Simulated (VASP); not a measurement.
# La16HO24 (a cell with a defect) in VASP: a series of runs, part 2 of 2

VASP 6.6.1.

## (3) Single point, PBE

Input file INCAR:

```
ALGO = Normal ; EDIFF = 1E-7
ENCUT = 520 ; GGA = PE
ISIF = 2 ; ISMEAR = -1
LASPH = T ; LCHARG = F
LREAL = Auto ; LWAVE = F
NBANDS = 186 ; NELECT = 320.0
NELM = 60 ; PREC = Accurate
SIGMA = 0.01
```

Input file KPOINTS:

```
Automatic mesh
0
Gamma
  1 1 1
  0.25 0.25 0.25
```

Input file POSCAR:

```
La16HO24
1.0
    7.8811453700     -0.0000000600      0.0000000000
   -3.9405726400      6.8252721300      0.0000000000
    0.0000000000      0.0000000000     12.3757188400
La O H
16 24 1
Direct
    0.3349969092      0.1646137485      0.3745895321
    0.1711814492      0.3383876063      0.1230234321
    0.3290415199      0.1589645492      0.8774591866
    0.1671317802      0.3366002312      0.6266020422
    0.3353714812      0.6683942316      0.3751088605
    0.1637450800      0.8345388575      0.1239601861
    0.3281910727      0.6682947900      0.8775309779
    0.1623822732      0.8352130588      0.6203771606
    0.8477687928      0.1728237319      0.3752965054
    0.6664170275      0.3366390291      0.1257950310
    0.8349783623      0.1666220402      0.8813663102
    0.6526898394      0.3054003473      0.6262004978
    0.8351581061      0.6662711763      0.3769067588
    0.6664335567      0.8360482108      0.1258708000
    0.8235798506      0.6614315865      0.8822548755
    0.6512408455      0.8517683350      0.6266626237
    0.3340707793      0.1657607682      0.1773299992
    0.1776250583      0.3405229155      0.3230067477
   -0.0045759284     -0.0075035114     -0.0002669656
    0.3287420710      0.1612052373      0.6788227400
    0.1674925446      0.3361223101      0.8279055800
    0.0100102380      0.0147784022      0.4990828519
    0.3340314086      0.6674683243      0.1774041457
    0.1700585103      0.8367545911      0.3261312288
   -0.0041637122      0.5054531372      0.0000141495
    0.3268380879      0.6683432304      0.6788305229
    0.1469727428      0.8268095455      0.8176194179
    0.0083514574      0.4968356710      0.4984132433
    0.8407577758      0.1701661624      0.1761538825
    0.6664319898      0.3326434347      0.3258558643
    0.4918660073     -0.0031759711     -0.0024715274
    0.8410513977      0.1713663821      0.6828359930
    0.6630090678      0.3327713038      0.8222988246
    0.4963928721      0.0002881776      0.5130340589
    0.8338750630      0.6668172720      0.1805927600
    0.6666003548      0.8388984999      0.3256848756
    0.5076976704      0.5046140636      0.0029857973
    0.8134331606      0.6572594938      0.6593171685
    0.6618766243      0.8353776822      0.8224133569
    0.5370346607      0.5226203038      0.5122044840
    0.7176620703      0.6113019737      0.5939235395
```

Potentials or basis: VASP PAW PBE potentials, release 64 (La, O, H).

Launch:

```
$ cat potpaw_PBE.64/La/POTCAR potpaw_PBE.64/O/POTCAR potpaw_PBE.64/H/POTCAR > POTCAR
$ mpirun -np 1 vasp_std > vasp.out
```

OUTCAR:

```text
EDIFF = 1E-7
   ENCUT = 520
   GGA = PE
   ISIF = 2
   ISMEAR = -1
   LASPH = T
   LREAL = Auto
   NELECT = 320.0
   NELM = 60
   PREC = Accurate

 ion  position               nearest neighbor table
   1  0.335  0.165  0.375-  24 2.32  30 2.34  18 2.36  17 2.44  22 2.70  34 2.81
   2  0.171  0.338  0.123-  23 2.34  29 2.35  17 2.39  18 2.48  37 2.74  25 2.79  19 2.81
   3  0.329  0.159  0.877-  33 2.38  27 2.39  21 2.39  20 2.46  31 2.67  19 2.73  37 2.83
   4  0.167  0.337  0.627-  32 2.33  26 2.36  20 2.39  21 2.49  28 2.69  22 2.70
   5  0.335  0.668  0.375-  18 2.33  36 2.34  24 2.36  23 2.45  28 2.70
   6  0.164  0.835  0.124-  17 2.36  35 2.36  23 2.40  24 2.50  19 2.71  25 2.72  31 2.73
   7  0.328  0.668  0.878-  21 2.35  39 2.38  27 2.44  26 2.46  31 2.69  25 2.73  37 2.81
   8  0.162  0.835  0.620-  20 2.34  26 2.37  38 2.43  27 2.44  34 2.64  22 2.72  28 2.76
   9  0.848  0.173  0.375-  18 2.34  36 2.36  30 2.41  29 2.47  22 2.67  28 2.69
  10  0.666  0.337  0.126-  35 2.35  17 2.36  29 2.41  30 2.48  37 2.70  25 2.73  31 2.81
  11  0.835  0.167  0.881-  21 2.36  39 2.38  33 2.42  32 2.46  19 2.71  25 2.74  31 2.75
  12  0.653  0.305  0.626-  41 2.24  20 2.31  32 2.32  33 2.43  38 2.44  34 2.51  40 2.70  16 3.57

  13  0.835  0.666  0.377-  30 2.36  24 2.37  36 2.41  35 2.43  40 2.64  28 2.78  22 2.82
  14  0.666  0.836  0.126-  23 2.36  29 2.36  35 2.40  36 2.47  37 2.73  19 2.74  31 2.79
  15  0.824  0.661  0.882-  27 2.35  33 2.36  39 2.41  37 2.62  25 2.67  19 2.69  38 2.76
  16  0.651  0.852  0.627-  41 2.24  32 2.30  26 2.31  39 2.43  38 2.47  34 2.50  40 2.69  12 3.57

  17  0.334  0.166  0.177-   6 2.36  10 2.36   2 2.39   1 2.44
  18  0.178  0.341  0.323-   5 2.33   9 2.34   1 2.36   2 2.48
  19  0.995  0.992  1.000-  15 2.69   6 2.71  11 2.71   3 2.73  14 2.74   2 2.81
  20  0.329  0.161  0.679-  12 2.31   8 2.34   4 2.39   3 2.46
  21  0.167  0.336  0.828-   7 2.35  11 2.36   3 2.39   4 2.49
  22  0.010  0.015  0.499-   9 2.67   1 2.70   4 2.70   8 2.72  13 2.82
  23  0.334  0.667  0.177-   2 2.34  14 2.36   6 2.40   5 2.45
  24  0.170  0.837  0.326-   1 2.32   5 2.36  13 2.37   6 2.50
  25  0.996  0.505  0.000-  15 2.67   6 2.72   7 2.73  10 2.73  11 2.74   2 2.79
  26  0.327  0.668  0.679-  16 2.31   4 2.36   8 2.37   7 2.46
  27  0.147  0.827  0.818-  15 2.35   3 2.39   7 2.44   8 2.44
  28  0.008  0.497  0.498-   9 2.69   4 2.69   5 2.70   8 2.76  13 2.78
[... 238 lines left out ...]
   LEPSILON=     F    determine dielectric tensor
   LRPA    =     F    only Hartree local field effects (RPA)
 non-spin polarized calculation
  energy-cutoff  :      520.00
  volume of cell :      665.70
 maximum number of plane-waves:     17910
 NGX is ok and might be reduce to    60

 number of electron     320.0000006 magnetization

 Free energy of the ion-electron system (eV)
  ---------------------------------------------------
  ext. energy  EPLUGINS =         0.00000000
  ---------------------------------------------------
  free energy    TOTEN  =      -345.37141974 eV

  energy without entropy =     -345.37141974  energy(sigma->0) =     -345.37141974

 E-fermi :   6.0896     XC(G=0): -10.3732

 val. band max:        5.7467894180   @ k =  -0.2500  -0.2500   0.2500
 cond. band min:       9.6801086213   @ k =  -0.2500   0.5000   0.2500
 fundamental gap:      3.9333192033
 Fermi energy:         6.0895700569

 k-point     1 :       0.2500    0.2500    0.2500
  band No.  band energies     occupation
      1     -23.9762      2.00000
      2     -23.9194      2.00000
      3     -23.8954      2.00000
      4     -23.8758      2.00000
      5     -23.8495      2.00000
      6     -23.8385      2.00000
[... 1039 lines left out ...]
    171      10.4508      0.00000
    172      10.4889      0.00000
 [bands above 172 left out]

------------------------ aborting loop because EDIFF is reached ----------------------------------------

  FORCE on cell =-STRESS in cart. coord.  units (eV):
  Direction    XX          YY          ZZ          XY          YZ          ZX
  --------------------------------------------------------------------------------------
  -------------------------------------------------------------------------------------
  Total       -9.4004675     -3.2681982     -9.2806918     -1.1912601     -0.3602903     -3.3040171
  in kB      -22.6245678     -7.8657335    -22.3362978     -2.8670644     -0.8671283     -7.9519405
  external PRESSURE =     -17.6088664 kB  Pullay stress =       0.0000000 kB

 VOLUME and BASIS-vectors are now :
 -----------------------------------------------------------------------------
  energy-cutoff  :      520.00
  volume of cell :      665.70
      direct lattice vectors                 reciprocal lattice vectors
     7.881145370 -0.000000060  0.000000000     0.126885111  0.073257152  0.000000000
    -3.940572640  6.825272130  0.000000000     0.000000001  0.146514305  0.000000000
     0.000000000  0.000000000 12.375718840     0.000000000  0.000000000  0.080803387

 POSITION                                       TOTAL-FORCE (eV/Angst)
 -----------------------------------------------------------------------------------
      1.99149      1.12353      4.63581        -0.137896      0.067411     -0.005196
      0.01566      2.30959      1.52250         0.127030     -0.070634      0.017624
      1.96681      1.08498     10.85919        -0.142854      0.082857     -0.010533
     -0.00921      2.29739      7.75465         0.108158     -0.055814      0.012290
      0.00926      4.56197      4.64224        -0.137811      0.072185     -0.029089
     -1.99806      5.69595      1.53410         0.132269     -0.074407      0.016570
[... 33 lines left out ...]
      2.17302      3.56703      6.33890         0.011588     -0.029397      0.008280
      3.24712      4.17230      7.35023        -0.078904     -0.030406     -0.096108
 -----------------------------------------------------------------------------------
    total drift:                               -0.007428      0.001821     -0.003286

  FREE ENERGIE OF THE ION-ELECTRON SYSTEM (eV)
  ---------------------------------------------------
  free  energy   TOTEN  =      -345.3714197377 eV

  energy  without entropy=     -345.3714197377  energy(sigma->0) =     -345.37141974
```

OSZICAR:

```text
N       E                     dE             d eps       ncg     rms          rms(c)
DAV:   1     0.544008439283E+04    0.54401E+04   -0.10762E+05  2248   0.264E+03
DAV:   2     0.227146861653E+04   -0.31686E+04   -0.30003E+04  2760   0.603E+02
DAV:   3     0.554170417526E+03   -0.17173E+04   -0.16773E+04  3592   0.377E+02
[... 16 lines left out ...]
DAV:  20    -0.345371417222E+03   -0.21104E-05   -0.21284E-05  4464   0.194E-02    0.529E-03
DAV:  21    -0.345371418478E+03   -0.12556E-05   -0.83945E-06  3720   0.100E-02    0.258E-03
DAV:  22    -0.345371419548E+03   -0.10710E-05   -0.28168E-06  3216   0.716E-03    0.312E-03
DAV:  23    -0.345371419730E+03   -0.18105E-06   -0.89334E-07  2192   0.412E-03    0.178E-03
DAV:  24    -0.345371419738E+03   -0.81636E-08   -0.92855E-07  2552   0.373E-03
   1 F= -.34537142E+03 E0= -.34537142E+03  d E =-.607765E-15
```

stdout:

```text
POSCAR found type information on POSCAR LaO H
 POSCAR found :  3 types and      41 ions
 scaLAPACK will be used
 LDA part: xc-table for (Slater+PW92), standard interpolation
 POSCAR, INCAR and KPOINTS ok, starting setup
 FFT: planning ... GRIDC
 FFT: planning ... GRID_SOFT
 FFT: planning ... GRID
 WAVECAR not read
 entering main loop
 the old and the new charge density differ
 old charge density:   321.00000 new  320.00000
    0.377E+01
```

Wall time 58 min (1 thread of Intel Xeon Platinum 8259CL at 2.50GHz (Skylake/Cascade Lake), shared host); peak memory 1 GiB.

What came out:

```yaml
Free_energy: -345.3714 eV
Largest_force: 0.165 eV/Å
```

Forces in eV/Å, atoms in the order of the input:
```
La  -0.138  0.067 -0.005
La   0.127 -0.071  0.018
La  -0.143  0.083 -0.011
La   0.108 -0.056  0.012
La  -0.138  0.072 -0.029
La   0.132 -0.074  0.017
La  -0.126  0.071 -0.017
La   0.121 -0.060  0.027
La  -0.129  0.078 -0.006
La   0.138 -0.074  0.020
La  -0.126  0.071 -0.006
La   0.098 -0.074  0.025
La  -0.134  0.080 -0.017
La   0.130 -0.078  0.023
La  -0.121  0.065 -0.014
La   0.079 -0.063 -0.023
O   -0.125  0.077 -0.006
O    0.118 -0.069  0.005
O   -0.008  0.004  0.001
O   -0.105  0.055 -0.019
O    0.127 -0.081 -0.007
O    0.000 -0.005  0.009
O   -0.124  0.081  0.000
O    0.132 -0.076 -0.002
O    0.001  0.000 -0.012
O   -0.100  0.066 -0.010
O    0.126 -0.069  0.003
O   -0.003  0.000  0.018
O   -0.134  0.075  0.001
O    0.134 -0.069  0.001
O   -0.006  0.002 -0.005
O   -0.083  0.059 -0.009
O    0.122 -0.073  0.004
O    0.006  0.002 -0.005
O   -0.131  0.072 -0.004
O    0.133 -0.073  0.002
O   -0.009  0.002  0.000
O   -0.018  0.121  0.094
O    0.136 -0.079  0.013
O    0.012 -0.029  0.008
H   -0.079 -0.030 -0.096
```

Levels at points of the mesh, in eV from the Fermi level:
```
           k point  band 158  band 159  band 160  band 161  band 162  band 163
(0.25, 0.25, 0.25)     -0.40     -0.37     -0.34      3.64      3.79      3.89
```

Caveat: the cell carries a net charge on a neutralising background, which shifts energy and pressure; the cell is charged against a uniform background, so pressure and absolute levels hang on convention; spin-orbit coupling is left out, which moves the levels of the heavy elements.

## (4) Single point, PBE

Input file INCAR:

```
ALGO     = Normal         # electronic algorithm
EDIFF    = 1E-6           # SCF threshold, eV
ENCUT    = 520            # plane-wave cutoff, eV
GGA      = PE             # functional
ISIF     = 2              # what is computed and relaxed
ISMEAR   = -1             # smearing method
LASPH    = True           # aspherical terms in the spheres
LCHARG   = False          # write CHGCAR
LREAL    = Auto         
LWAVE    = False          # write WAVECAR
NBANDS   = 186            # bands
NELECT   = 320.0        
NELM     = 100            # most SCF steps
PREC     = Accurate       # precision mode
SIGMA    = 0.01           # smearing width, eV
```

KPOINTS is that of step 3.

Input file POSCAR:

```
La16HO24
1.0
    7.8811453700     -0.0000000600      0.0000000000
   -3.9405726400      6.8252721300      0.0000000000
    0.0000000000      0.0000000000     12.3757188400
La O H
16 24 1
Direct
    0.3342585698      0.1648083767      0.3732676913
    0.1695318106      0.3391625954      0.1240518648
    0.3350048956      0.1613844839      0.8754447431
    0.1476218744      0.3161676147      0.6292113695
    0.3338092917      0.6717758549      0.3722629012
    0.1677467862      0.8375888758      0.1198000713
    0.3427647220      0.6627957002      0.8767581213
    0.1737579488      0.8315338791      0.6209643334
    0.8345302799      0.1710270342      0.3752658783
    0.6657618692      0.3396308595      0.1235074116
    0.8351718776      0.1702836206      0.8847831097
    0.6685817853      0.3366942733      0.6268705762
    0.8407037319      0.6712819596      0.3732652672
    0.6661391685      0.8357918822      0.1240580058
    0.8440660556      0.6704115182      0.8754388444
    0.6892050656      0.8576878592      0.6291946432
    0.3354483147      0.1675436522      0.1768792608
    0.1698826321      0.3391595186      0.3242560737
    0.0083505547     -0.0028716803     -0.0029868164
    0.3341514885      0.1649269067      0.6753838794
    0.1650230000      0.3324959015      0.8240849790
   -0.0018976484      0.0072723840      0.5045322280
    0.3354544847      0.6698779086      0.1782141327
    0.1676588963      0.8378196358      0.3234588675
    0.0061675097      0.5057871590     -0.0012947935
    0.3525604002      0.6528393207      0.6587002424
    0.1767512203      0.8287057135      0.8165170953
   -0.0064734466      0.4968358675      0.5003736009
    0.8357275999      0.1696229876      0.1746709042
    0.6648888592      0.3406692064      0.3230427300
    0.4995459035     -0.0009293358     -0.0013368920
    0.8309225578      0.1744100495      0.6865649672
    0.6662776328      0.3391560067      0.8262113201
    0.5085543913      0.0119485390      0.5003407139
    0.8378014522      0.6699564447      0.1768868563
    0.6663734122      0.8356708614      0.3242667397
    0.4988816913      0.5066832449      0.0027772124
    0.8404127924      0.6711457013      0.6753770111
    0.6730361623      0.8404415137      0.8240608996
    0.5069336589      0.4985823225      0.4960094908
    0.4560746455      0.5493142187      0.5526008702
```

Launch:

```
$ cat potpaw_PBE.64/La/POTCAR potpaw_PBE.64/O/POTCAR potpaw_PBE.64/H/POTCAR > POTCAR
$ mpirun -np 1 vasp_std > vasp.out
```

Wall time 65 min (1 thread of Intel Xeon Platinum 8259CL at 2.50GHz (Skylake/Cascade Lake), shared host); peak memory 1 GiB.

The run converged. Its results:

| Item | Value |
| --- | --- |
| Free energy | -345.8331 eV |
| Largest force | 0.176 eV/Å |

Forces on the atoms (eV/Å):
```
La  -0.122  0.080 -0.008
La   0.135 -0.074  0.012
La  -0.135  0.066  0.003
La   0.094 -0.045  0.016
La  -0.131  0.071 -0.010
La   0.117 -0.068  0.013
La  -0.124  0.070 -0.018
La   0.152 -0.087  0.016
La  -0.137  0.078 -0.021
La   0.131 -0.075  0.009
La  -0.126  0.072 -0.013
La   0.138 -0.078  0.041
La  -0.133  0.063 -0.008
La   0.134 -0.078  0.010
La  -0.126  0.083  0.004
La   0.086 -0.056  0.017
O   -0.124  0.075 -0.006
O    0.131 -0.083  0.006
O   -0.006  0.006  0.010
O   -0.142  0.073 -0.002
O    0.128 -0.070 -0.002
O   -0.011  0.004  0.024
O   -0.128  0.076 -0.002
O    0.119 -0.068  0.004
O    0.000  0.004  0.005
O   -0.094  0.054 -0.022
O    0.132 -0.075 -0.003
O   -0.006 -0.003 -0.003
O   -0.135  0.079 -0.004
O    0.118 -0.068 -0.011
O   -0.003 -0.001  0.000
O   -0.063  0.039 -0.027
O    0.130 -0.079  0.009
O    0.001  0.005 -0.004
O   -0.122  0.072 -0.004
O    0.134 -0.074  0.009
O    0.002  0.000 -0.013
O   -0.134  0.086  0.002
O    0.124 -0.077 -0.010
O    0.062 -0.036 -0.093
H   -0.069  0.038  0.074
```

Levels at points of the mesh, in eV from the Fermi level:
```tsv
k point	band 157	band 158	band 159	band 160	band 161	band 162	band 163	band 164
(0.25, 0.25, 0.25)	-0.39	-0.38	-0.37	-0.32	3.66	3.80	3.91	3.96
```

Caveat: the cell carries a net charge on a neutralising background, which shifts energy and pressure; the cell is charged against a uniform background, so pressure and absolute levels hang on convention; spin-orbit coupling is left out, which moves the levels of the heavy elements.
